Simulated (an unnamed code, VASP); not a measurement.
## One calculation of La, two programs

INCAR

```
SYSTEM = La
  PREC = Accurate
  ENCUT = 520
  EDIFF = 1E-6
  ISMEAR = -1
  SIGMA = 0.05
  LREAL = .False.
  LASPH = .True.
  NELM = 60
  ALGO = Normal
  ISIF = 2
  LWAVE = .False.
  LCHARG = .False.
  GGA = PS
  NBANDS = 30
```

Contents of KPOINTS:

```
Automatic mesh
0
Gamma
  5 5 2
  0 0 0
```

Contents of POSCAR:

```
La
1.0
    3.7700000000      0.0000000000      0.0000000000
   -1.8850000000      3.2649157723      0.0000000000
    0.0000000000      0.0000000000     12.1590000000
La
4
Direct
    0.6666666667      0.3333333333      0.2500000000
    0.3333333333      0.6666666667      0.7500000000
    0.0000000000      0.0000000000      0.5000000000
    0.0000000000      0.0000000000      0.0000000000
```

The input input.yaml:

```yaml
crystal:
  lattice:
    - [3.77, 0.0, 0.0]
    - [-1.885, 3.2649157723, 0.0]
    - [0.0, 0.0, 12.159]
  atoms:
    - { symbol: La, position: [0.6666666667, 0.3333333333, 0.25] }
    - { symbol: La, position: [0.3333333333, 0.6666666667, 0.75] }
    - { symbol: La, position: [0.0, 0.0, 0.5] }
    - { symbol: La, position: [0.0, 0.0, 0.0] }
hamiltonian:
  xc: pbesol
  pseudopotentials: { kind: paw }
kpoints:
  mp_grid: { grid: [5, 5, 2] }
scf:
  occupations: { method: fermi_dirac, width: 0.05 }
  n_extra_bands: 10
output:
  forces: true
  stress: true
  eigenvalues: true
  dos: { projected: true, de: 0.05, nscf_kmesh: { grid: [8, 8, 3] } }
  write_density: true
  write_potential: true
  elf: true
  volumetric_format: npy
```

Alike in both runs: functional PBEsol; k mesh 5 × 5 × 2; occupations fermi-dirac, width 0.05 eV; no spin polarisation.

|  | VASP | unnamed code |
| --- | --- | --- |
| version | VASP 6.6.1 | unnamed code |
| potentials or method | VASP PAW PBE potentials, release 64 (La) | unnamed-code PAW |
| plane-wave cutoff (eV) | 520 | 420 |
| valence electrons in the cell | 44 | 44 |
| task | single point | projected density of states |

VASP gave:

* gap on the k mesh at the Fermi level (eV): none
* pressure (GPa): -2.0
* traceless stress, the component that is largest in VASP (GPa): -1.05

Task: Which values does the unnamed code return?

Result: gap on the k mesh at the Fermi level (eV): none; pressure (GPa): -2.0; traceless stress, the component that is largest in VASP (GPa): -1.07.

VASP's potentials were made for PBE, not for PBEsol. A gap of «none» marks a metal or a gap that the smearing closes.

The k mesh is coarse, so the values compare programs but aren't converged. Neither program's run includes spin-orbit coupling.

Run times:

- unnamed code: 3.2 s of wall time on 2 threads of an Intel Xeon 6975P-C (Granite Rapids), started by `dft run input.yaml --threads 2 --pin off --max-ram 5632MiB --backend cpu --events-out ev --progress --plain --runs-dir out`.

Each time is that of a single run on a shared host, so it is rough. A time includes anything else that the run computed. The unnamed code was a development build. These times show the scale of the cost.
